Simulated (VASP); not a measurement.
# WSeS in VASP: single point with PBEsol+D3(BJ)

Aim: the single point of WSeS with PBEsol+D3(BJ).

All numbers are computed with VASP 6.6.1; they aren't measurements. Logs are shortened: lines on timing, memory, paths and dates and some standing lists are left out, and cuts for length are marked.

## (1) The cell of the first run

The cell holds a slab with vacuum, 3 atoms: a = 3.181 Å, b = 3.181 Å, c = 24.760 Å, α = 90.00°, β = 90.00°, γ = 120.00°.

## (2) Single point, PBEsol+D3(BJ)

INCAR reads:

```
PREC = Accurate
ENCUT = 400
EDIFF = 1E-6
ISMEAR = 0
SIGMA = 0.04
LREAL = F
LASPH = T
NELM = 120
ALGO = Normal
ISIF = 2
LWAVE = F
LCHARG = F
LDIPOL = T
IDIPOL = 3
DIPOL = 0.5 0.5 0.625
GGA = PS
IVDW = 12
NBANDS = 20
GGA_COMPAT = F
NELMDL = -8
```

KPOINTS reads:

```
Automatic mesh
0
Gamma
  12 12 1
```

POSCAR reads:

```
WSeS
1.0
    3.1813364734      0.0000000000      0.0000000000
   -1.5906682367      2.7551182039      0.0000000000
    0.0000000000      0.0000000000     24.7600000000
S W Se
1 1 1
Direct
    0.0000000000      0.0000000000      0.5606985904
    0.3333333333      0.6666666667      0.6226874428
    0.0000000000      0.0000000000      0.6918644435
```

Potentials or basis: VASP PAW PBE potentials, release 64 (S, W_sv, Se).

Launch:

```bash
> cat potpaw_PBE.64/S/POTCAR potpaw_PBE.64/W_sv/POTCAR potpaw_PBE.64/Se/POTCAR > POTCAR
> mpirun -np 1 vasp_std > vasp.out
```

OUTCAR:

```text
PREC = Accurate
   ENCUT = 400
   EDIFF = 1E-6
   ISMEAR = 0
   LREAL = F
   LASPH = T
   NELM = 120
   ISIF = 2
   GGA = PS
   IVDW = 12
   NELMDL = -8
 IVDW          = 12

 ion  position               nearest neighbor table
   1  0.000  0.000  0.561-   2 2.39   2 2.39   2 2.39
   2  0.333  0.667  0.623-   1 2.39   1 2.39   1 2.39   3 2.51   3 2.51   3 2.51
   3  0.000  0.000  0.692-   2 2.51   2 2.51   2 2.51

  LATTYP: Found a hexagonal cell.
 ALAT       =     3.1813364734
 C/A-ratio  =     7.7828925695

  Lattice vectors:

 A1 = (   3.1813364734,   0.0000000000,   0.0000000000)
 A2 = (  -1.5906682367,   2.7551182039,   0.0000000000)
 A3 = (   0.0000000000,   0.0000000000,  24.7600000000)

Analysis of symmetry for initial positions (statically):
=====================================================================
 Subroutine PRICEL returns:
 Original cell was already a primitive cell.

 Routine SETGRP: Setting up the symmetry group for a
 hexagonal supercell.

 Subroutine GETGRP returns: Found  6 space group operations
 (whereof  6 operations were pure point group operations)
 out of a pool of 24 trial point group operations.

The static configuration has the point symmetry C_3v.

Analysis of symmetry for dynamics (positions and initial velocities):
=====================================================================
 Subroutine PRICEL returns:
 Original cell was already a primitive cell.

 Routine SETGRP: Setting up the symmetry group for a
 hexagonal supercell.

 Subroutine GETGRP returns: Found  6 space group operations
 (whereof  6 operations were pure point group operations)
 out of a pool of 24 trial point group operations.

The dynamic configuration has the point symmetry C_3v.

 Subroutine INISYM returns: Found  6 space group operations
 (whereof  6 operations are pure point group operations),
 and found     1 'primitive' translations

----------------------------------------------------------------------------------------

                                     Primitive cell

  volume of cell :     217.0204

  direct lattice vectors                    reciprocal lattice vectors
     3.181336473  0.000000000  0.000000000     0.314333302  0.181480417  0.000000000
    -1.590668237  2.755118204  0.000000000     0.000000000  0.362960834  0.000000000
[... 85 lines left out ...]
   IBRION =     -1    ionic relax: 0-MD 1-quasi-New 2-CG
   NFREE  =      0    steps in history (QN), initial steepest desc. (CG)
   ISIF   =      2    stress and relaxation
   ISYM   =      2    0-nonsym 1-usesym 2-fastsym
   POTIM  = 0.5000    time-step for ionic-motion
   TEBEG  =    0.0;   TEEND  =   0.0 temperature during run
   PSTRESS=    0.0 pullay stress
   NELECT =      26.0000    total number of electrons
   NUPDOWN=      -1.0000    fix difference up-down
   EMIN   =  10.00;   EMAX   =-10.00  energy-range for DOS
   EFERMI =   0.00;   METHOD = LEGACY
   ISMEAR =     0;   SIGMA  =   0.04  broadening in eV -4-tet -1-fermi 0-gaus
   EFERMI_NEDOS =   21; number of points for ismear=-14 and -15
   IALGO  =     38    algorithm
   IMIX   =      4    mixing-type and parameters
     AMIX     =   0.40;   BMIX     =  1.00
     AMIX_MAG =   1.60;   BMIX_MAG =  1.00
  volume/ion in A,a.u.               =      72.34       488.18
  Fermi-wavevector in a.u.,A,eV,Ry     =   0.807048  1.525099  8.861825  0.651326
  Thomas-Fermi vector in A             =   1.915594
   LORBIT       =      0    0 simple, 1 ext, 2 COOP (PROOUT), +10 PAW based schemes
   GGA     = PS    functional components
   LHFCALC =     F    Hartree Fock is set to
   AEXX    =    0.0000 exact exchange contribution
   IVDW    =    12    specifies the selected vdW correction
   LEPSILON=     F    determine dielectric tensor
   LRPA    =     F    only Hartree local field effects (RPA)
 non-spin polarized calculation
 Gauss-broadening in eV      SIGMA  =   0.04
  energy-cutoff  :      400.00
  volume of cell :      217.02
 maximum number of plane-waves:      3973
 NGX is ok and might be reduce to    24
   NGX = 11   NGY = 11   NGZ = 81

 dipolmoment           0.000000      0.000000      0.000020 electrons x Angstroem

 number of electron      25.9999999 magnetization

 dipolmoment           0.000000      0.000000     -0.033292 electrons x Angstroem

 Free energy of the ion-electron system (eV)
  ---------------------------------------------------
  ext. energy  EPLUGINS =         0.00000000
  ---------------------------------------------------
  free energy    TOTEN  =       -24.20463984 eV

  energy without entropy =      -24.20463984  energy(sigma->0) =      -24.20463984

 E-fermi :  -2.0448     XC(G=0):  -3.2464

 val. band max:       -2.3704876596   @ k =   0.3333   0.3333   0.0000
 cond. band min:      -0.5667176739   @ k =   0.1667   0.1667   0.0000
 fundamental gap:      1.8037699858
 Fermi energy:        -2.0448069175

 k-point     1 :       0.0000    0.0000    0.0000
  band No.  band energies     occupation
      1     -76.2229      2.00000
      2     -40.5194      2.00000
      3     -40.3163      2.00000
      4     -40.3163      2.00000
      5     -17.3874      2.00000
      6     -15.8042      2.00000
[... 426 lines left out ...]
     19       4.6114      0.00000
     20       6.8200      0.00000

------------------------ aborting loop because EDIFF is reached ----------------------------------------

 vacuum level on the upper side and lower side of the slab       (xc-potential included)        -0.346         0.326

 Edisp (eV)   -0.81773

 E8    (eV) :    -0.5613

  FORCE on cell =-STRESS in cart. coord.  units (eV):
  Direction    XX          YY          ZZ          XY          YZ          ZX
  --------------------------------------------------------------------------------------
  -------------------------------------------------------------------------------------
  Total       0.14977     0.14977     0.28674    -0.00000    -0.00000    -0.00000
  in kB       1.10572     1.10572     2.11687    -0.00000    -0.00000    -0.00000
  external pressure =        1.44 kB  Pullay stress =        0.00 kB

 VOLUME and BASIS-vectors are now :
 -----------------------------------------------------------------------------
  energy-cutoff  :      400.00
  volume of cell :      217.02
      direct lattice vectors                 reciprocal lattice vectors
     3.181336473  0.000000000  0.000000000     0.314333302  0.181480417  0.000000000
    -1.590668237  2.755118204  0.000000000     0.000000000  0.362960834  0.000000000
     0.000000000  0.000000000 24.760000000     0.000000000  0.000000000  0.040387722

 POSITION                                       TOTAL-FORCE (eV/Angst)
 -----------------------------------------------------------------------------------
      0.00000      0.00000     13.88290        -0.000000     -0.000000     -0.121564
     -0.00000      1.83675     15.41774        -0.000000      0.000000      0.046081
      0.00000      0.00000     17.13056         0.000000     -0.000000      0.075482
 -----------------------------------------------------------------------------------
    total drift:                                0.000000     -0.000000      0.000262

  FREE ENERGIE OF THE ION-ELECTRON SYSTEM (eV)
  ---------------------------------------------------
  free  energy   TOTEN  =       -25.0223696027 eV

  energy  without entropy=      -25.0223696027  energy(sigma->0) =      -25.02236960

 vacuum level on the upper side and lower side of the slab         2.646         3.345
```

Run time: 58 s. Hardware: 1 thread of Intel Xeon 6975P-C (Granite Rapids), shared host; peak memory 0.31 GiB.

Results:

```
Free energy                : -25.0224 eV
Largest force              : 0.122 eV/Å
Band gap on the k mesh     : 1.80 eV (least direct gap 1.94 eV)
Dispersion energy per atom : -0.273 eV
```

Forces in eV/Å, atoms in the order of the input:
```
S    0.000  0.000 -0.122
W    0.000  0.000  0.046
Se   0.000  0.000  0.075
```

Caveat: the PAW data sets were made with another functional, which shifts forces and pressure a little; spin-orbit coupling is left out, which moves the levels of the heavy elements.
